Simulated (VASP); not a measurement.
# I (Cmce) in VASP: single point with PBE

Aim: the single point of I with PBE.

All numbers are computed with VASP 6.6.1; they aren't measurements. Logs are shortened: lines on timing, memory, paths and dates and some standing lists are left out, and cuts for length are marked.

### Step 1. The cell of the first run

The structure is orthorhombic, space group Cmce (No. 64). Conventional cell: a = 9.431 Å, b = 4.645 Å, c = 9.779 Å, α = 90.00°, β = 90.00°, γ = 90.00°. I (site symmetry m) has 3 I at 2.81 to 3.41 Å within 3.7 Å.

### Step 2. Single point, PBE

INCAR reads:

```
SYSTEM = I
PREC     = Accurate       ! precision mode
ENCUT    = 520            ! plane-wave cutoff, eV
EDIFF    = 1E-6           ! SCF threshold, eV
ISMEAR   = 0              ! smearing method
SIGMA    = 0.02           ! smearing width, eV
LREAL    = .FALSE.        ! projectors in reciprocal space
LASPH    = .TRUE.         ! aspherical terms in the spheres
NELM     = 80             ! most SCF steps
ALGO     = Normal         ! electronic algorithm
ISIF     = 2              ! what is computed and relaxed
LWAVE    = .FALSE.        ! write WAVECAR
LCHARG   = .TRUE.         ! write CHGCAR
GGA      = PE             ! functional
LELF     = .TRUE.         ! ELF
LVHAR    = .TRUE.       
NBANDS   = 22             ! bands
```

KPOINTS reads:

```
Automatic mesh
0
G
  6 6 4
  0 0 0
```

POSCAR reads:

```
I
1.0
    4.7156446317     -2.3226402746      0.0000000000
    4.7156446317      2.3226402746      0.0000000000
    0.0000000000      0.0000000000      9.7792363072
I
4
Direct
    0.1603504388      0.8396495612      0.1220257066
    0.6603504388      0.3396495612      0.3779742934
    0.8396495612      0.1603504388      0.8779742934
    0.3396495612      0.6603504388      0.6220257066
```

Potentials or basis: VASP PAW PBE potentials, release 64 (I).

Started as:

```bash
$ cat potpaw_PBE.64/I/POTCAR > POTCAR
$ mpirun -np 1 vasp_std > vasp.out
```

OUTCAR:

```text
SYSTEM = I
   PREC = Accurate
   ENCUT = 520
   EDIFF = 1E-6
   ISMEAR = 0
   LREAL = .FALSE.
   LASPH = .TRUE.
   NELM = 80
   ISIF = 2
   GGA = PE

 ion  position               nearest neighbor table
   1  0.160  0.840  0.122-   3 2.81   2 3.41   2 3.41
   2  0.660  0.340  0.378-   4 2.81   1 3.41   1 3.41
   3  0.840  0.160  0.878-   1 2.81   4 3.41   4 3.41
   4  0.340  0.660  0.622-   2 2.81   3 3.41   3 3.41

  LATTYP: Found a base centered orthorhombic cell.
 ALAT       =     4.6452805492
 B/A-ratio  =     2.0302948688
 C/A-ratio  =     2.1051982122

  Lattice vectors:

 A1 = (  -4.7156446317,  -2.3226402746,   0.0000000000)
 A2 = (   4.7156446317,  -2.3226402746,   0.0000000000)
 A3 = (   0.0000000000,   0.0000000000,   9.7792363072)

Analysis of symmetry for initial positions (statically):
=====================================================================
 Subroutine PRICEL returns:
 Original cell was already a primitive cell.

 Routine SETGRP: Setting up the symmetry group for a
 base centered orthorhombic supercell.

 Subroutine GETGRP returns: Found  8 space group operations
 (whereof  4 operations were pure point group operations)
 out of a pool of  8 trial point group operations.

The static configuration has the point symmetry C_2h.
 The point group associated with its full space group is D_2h.

Analysis of symmetry for dynamics (positions and initial velocities):
=====================================================================
 Subroutine PRICEL returns:
 Original cell was already a primitive cell.

 Routine SETGRP: Setting up the symmetry group for a
 base centered orthorhombic supercell.

 Subroutine GETGRP returns: Found  8 space group operations
 (whereof  4 operations were pure point group operations)
 out of a pool of  8 trial point group operations.

The dynamic configuration has the point symmetry C_2h.
 The point group associated with its full space group is D_2h.

 Subroutine INISYM returns: Found  8 space group operations
 (whereof  4 operations are pure point group operations),
 and found     1 'primitive' translations

----------------------------------------------------------------------------------------

                                     Primitive cell

  volume of cell :     214.2190

  direct lattice vectors                    reciprocal lattice vectors
     4.715644632 -2.322640275  0.000000000     0.106030042 -0.215272251  0.000000000
     4.715644632  2.322640275  0.000000000     0.106030042  0.215272251  0.000000000
     0.000000000  0.000000000  9.779236307     0.000000000  0.000000000  0.102257474

  length of vectors
     5.256611279  5.256611279  9.779236307     0.239967731  0.239967731  0.102257474

  position of ions in fractional coordinates (direct lattice)
     0.160350439  0.839649561  0.122025707
     0.660350439  0.339649561  0.377974293
     0.839649561  0.160350439  0.877974293
     0.339649561  0.660350439  0.622025707

  ion indices of the primitive-cell ions
   primitive index   ion index
                 1           1
                 2           2
                 3           3
                 4           4

----------------------------------------------------------------------------------------

 KPOINTS: Automatic mesh

Automatic generation of k-mesh.
 Grid dimensions read from file:
 generate k-points for:    6    6    4

 Generating k-lattice:

  Cartesian coordinates                     Fractional coordinates (reciprocal lattice)
     0.017671674 -0.035878708  0.000000000     0.166666667  0.000000000  0.000000000
     0.017671674  0.035878708  0.000000000     0.000000000  0.166666667  0.000000000
     0.000000000  0.000000000  0.025564368     0.000000000  0.000000000  0.250000000

  Length of vectors
     0.039994622  0.039994622  0.025564368

  Shift w.r.t. Gamma in fractional coordinates (k-lattice)
     0.000000000  0.000000000  0.000000000

 Subroutine IBZKPT returns following result:
 ===========================================

 Found     39 irreducible k-points:

 Following reciprocal coordinates:
            Coordinates               Weight
  0.000000  0.000000  0.000000      1.000000
  0.166667  0.000000  0.000000      4.000000
  0.333333  0.000000  0.000000      4.000000
  0.500000  0.000000  0.000000      2.000000
  0.166667  0.166667  0.000000      2.000000
  0.333333  0.166667  0.000000      4.000000
[... 16 lines left out ...]
  0.333333  0.333333  0.250000      4.000000
  0.500000  0.333333  0.250000      8.000000
 [... further k-points ...]
   k-points           NKPTS =     39   k-points in BZ     NKDIM =     39   number of bands    NBANDS=     22
   number of dos      NEDOS =    301   number of ions     NIONS =      4
   total plane-waves  NPLWV = 128000
   dimension x,y,z NGX =    40 NGY =   40 NGZ =   80
   dimension x,y,z NGXF=    80 NGYF=   80 NGZF=  160
   ions per type =               4
   NGX,Y,Z   is equivalent  to a cutoff of  12.65, 12.65, 13.60 a.u.
   NGXF,Y,Z  is equivalent  to a cutoff of  25.30, 25.30, 27.20 a.u.
 SYSTEM =  I
   PREC   = accura    normal or accurate (medium, high low for compatibility)
   ISTART =      0    job   : 0-new  1-cont  2-samecut
   ICHARG =      2    charge: 1-file 2-atom 10-const
   ISPIN  =      1    spin polarized calculation?
   LNONCOLLINEAR =      F non collinear calculations
   LSORBIT =      F    spin-orbit coupling
   LASPH  =      T    aspherical Exc in radial PAW
   ENCUT  =  520.0 eV  38.22 Ry    6.18 a.u.   9.77  9.77 18.18*2*pi/ulx,y,z
   NELM   =     80;   NELMIN=  2; NELMDL= -5     # of ELM steps
   EDIFF  = 0.1E-05   stopping-criterion for ELM
   LREAL  =      F    real-space projection
   EDIFFG = 0.1E-04   stopping-criterion for IOM
   NSW    =      0    number of steps for IOM
   IBRION =     -1    ionic relax: 0-MD 1-quasi-New 2-CG
   NFREE  =      0    steps in history (QN), initial steepest desc. (CG)
   ISIF   =      2    stress and relaxation
   ISYM   =      2    0-nonsym 1-usesym 2-fastsym
   POTIM  = 0.5000    time-step for ionic-motion
   TEBEG  =    0.0;   TEEND  =   0.0 temperature during run
   PSTRESS=    0.0 pullay stress
   NELECT =      28.0000    total number of electrons
   NUPDOWN=      -1.0000    fix difference up-down
   EMIN   =  10.00;   EMAX   =-10.00  energy-range for DOS
   EFERMI =   0.00;   METHOD = LEGACY
   ISMEAR =     0;   SIGMA  =   0.02  broadening in eV -4-tet -1-fermi 0-gaus
   EFERMI_NEDOS =   21; number of points for ismear=-14 and -15
   IALGO  =     38    algorithm
   IMIX   =      4    mixing-type and parameters
     AMIX     =   0.40;   BMIX     =  1.00
     AMIX_MAG =   1.60;   BMIX_MAG =  1.00
  volume/ion in A,a.u.               =      53.55       361.41
  Fermi-wavevector in a.u.,A,eV,Ry     =   0.830822  1.570027  9.391637  0.690266
  Thomas-Fermi vector in A             =   1.943605
   LORBIT       =      0    0 simple, 1 ext, 2 COOP (PROOUT), +10 PAW based schemes
   GGA     = PE    functional components
   LHFCALC =     F    Hartree Fock is set to
   AEXX    =    0.0000 exact exchange contribution
   IVDW    =     0    specifies the selected vdW correction
   LEPSILON=     F    determine dielectric tensor
   LRPA    =     F    only Hartree local field effects (RPA)
 non-spin polarized calculation
 Gauss-broadening in eV      SIGMA  =   0.02
  energy-cutoff  :      520.00
  volume of cell :      214.22
 maximum number of plane-waves:      5793
   NGX = 19   NGY = 19   NGZ = 37

 number of electron      27.9999999 magnetization

 Free energy of the ion-electron system (eV)
  ---------------------------------------------------
  ext. energy  EPLUGINS =         0.00000000
  ---------------------------------------------------
  free energy    TOTEN  =        -6.09141416 eV

  energy without entropy =       -6.09141416  energy(sigma->0) =       -6.09141416

 E-fermi :   0.8827     XC(G=0):  -6.9072

 val. band max:        0.7479262142   @ k =   0.5000   0.0000   0.5000
 cond. band min:       1.8415919354   @ k =   0.1667   0.0000   0.0000
 fundamental gap:      1.0936657212
 Fermi energy:         0.8826826654

 k-point     1 :       0.0000    0.0000    0.0000
  band No.  band energies     occupation
      1     -12.4483      2.00000
      2     -11.8036      2.00000
      3     -10.9201      2.00000
      4      -9.8106      2.00000
      5      -3.4783      2.00000
      6      -2.2821      2.00000
[... 14 lines left out ...]
     21       8.0682      0.00000
     22       8.3837      0.00000

 k-point     2 :       0.1667    0.0000    0.0000
  band No.  band energies     occupation
      1     -12.3698      2.00000
      2     -11.7984      2.00000
      3     -10.8614      2.00000
      4      -9.9147      2.00000
      5      -3.4908      2.00000
      6      -2.5638      2.00000
[... 14 lines left out ...]
     21       7.9068      0.00000
     22       8.1745      0.00000

 k-point     3 :       0.3333    0.0000    0.0000
  band No.  band energies     occupation
      1     -12.1691      2.00000
      2     -11.8220      2.00000
      3     -10.7006      2.00000
      4     -10.1727      2.00000
      5      -3.5934      2.00000
      6      -3.2225      2.00000
[... 14 lines left out ...]
     21       8.0801      0.00000
     22       8.4819      0.00000
[... 476 lines left out ...]
 k-point    23 :       0.3333    0.3333    0.2500
  band No.  band energies     occupation
      1     -12.3568      2.00000
      2     -11.9382      2.00000
      3     -10.6778      2.00000
      4      -9.9402      2.00000
      5      -3.3003      2.00000
      6      -2.5271      2.00000
[... 14 lines left out ...]
     21       7.9112      0.00000
     22       8.0195      0.00000

 k-point    24 :       0.5000    0.3333    0.2500
  band No.  band energies     occupation
      1     -12.2809      2.00000
      2     -11.9072      2.00000
      3     -10.6549      2.00000
      4     -10.0260      2.00000
      5      -3.3670      2.00000
      6      -2.7770      2.00000
[... 14 lines left out ...]
     21       7.9667      0.00000
     22       8.4862      0.00000

 [... further k-points ...]

------------------------ aborting loop because EDIFF is reached ----------------------------------------

  FORCE on cell =-STRESS in cart. coord.  units (eV):
  Direction    XX          YY          ZZ          XY          YZ          ZX
  --------------------------------------------------------------------------------------
  -------------------------------------------------------------------------------------
  Total       -0.0466400     -0.0805703     -0.0243449      0.0000000     -0.0000000      0.0000000
  in kB       -0.3488278     -0.6025979     -0.1820794      0.0000000     -0.0000000      0.0000000
  external PRESSURE =      -0.3778350 kB  Pullay stress =       0.0000000 kB

 VOLUME and BASIS-vectors are now :
 -----------------------------------------------------------------------------
  energy-cutoff  :      520.00
  volume of cell :      214.22
      direct lattice vectors                 reciprocal lattice vectors
     4.715644632 -2.322640275  0.000000000     0.106030042 -0.215272251  0.000000000
     4.715644632  2.322640275  0.000000000     0.106030042  0.215272251  0.000000000
     0.000000000  0.000000000  9.779236307     0.000000000  0.000000000  0.102257474

 POSITION                                       TOTAL-FORCE (eV/Angst)
 -----------------------------------------------------------------------------------
      4.71564      1.57777      1.19332         0.000000      0.014764     -0.015011
      4.71564     -0.74487      3.69630         0.000000      0.014764      0.015011
      4.71564     -1.57777      8.58592         0.000000     -0.014764      0.015011
      4.71564      0.74487      6.08294         0.000000     -0.014764     -0.015011
 -----------------------------------------------------------------------------------
    total drift:                               -0.000000      0.000000      0.000000

  FREE ENERGIE OF THE ION-ELECTRON SYSTEM (eV)
  ---------------------------------------------------
  free  energy   TOTEN  =        -6.0914141553 eV

  energy  without entropy=       -6.0914141553  energy(sigma->0) =       -6.09141416
```

Run time: 2.8 min. Hardware: 1 thread of Oxide Virtual Turin-like, shared host; peak memory 0.37 GiB.

Results:

* Free energy: -6.0914 eV
* Pressure: 0.0 GPa
* Largest force: 0.021 eV/Å
* Band gap on the k mesh: 1.09 eV (least direct gap 1.12 eV)

Forces in eV/Å, atoms in the order of the input:
```
I    0.000  0.015 -0.015
I    0.000  0.015  0.015
I    0.000 -0.015  0.015
I    0.000 -0.015 -0.015
```

Levels at points of the mesh, in eV from the valence-band top:
```csv
k point,band 11,band 12,band 13,band 14,band 15,band 16,band 17,band 18
"(0.00, 0.00, 0.00)",-1.31,-0.85,-0.60,-0.01,1.11,1.83,4.56,5.23
"(0.50, 0.00, 0.00)",-1.39,-1.39,-0.71,-0.71,2.16,2.16,5.54,5.54
"(0.50, 0.50, 0.00)",-1.43,-1.33,-0.63,-0.11,1.09,1.79,5.21,6.32
"(0.00, 0.00, 0.50)",-0.90,-0.90,-0.34,-0.34,1.27,1.27,5.01,5.01
"(0.50, 0.00, 0.50)",-0.73,-0.73,0.00,0.00,1.41,1.41,5.87,5.87
"(0.50, 0.50, 0.50)",-0.94,-0.94,-0.63,-0.63,1.26,1.26,6.17,6.17
```

Caveat: spin-orbit coupling is left out, which moves the levels of the heavy elements. A k mesh can miss the band edges.
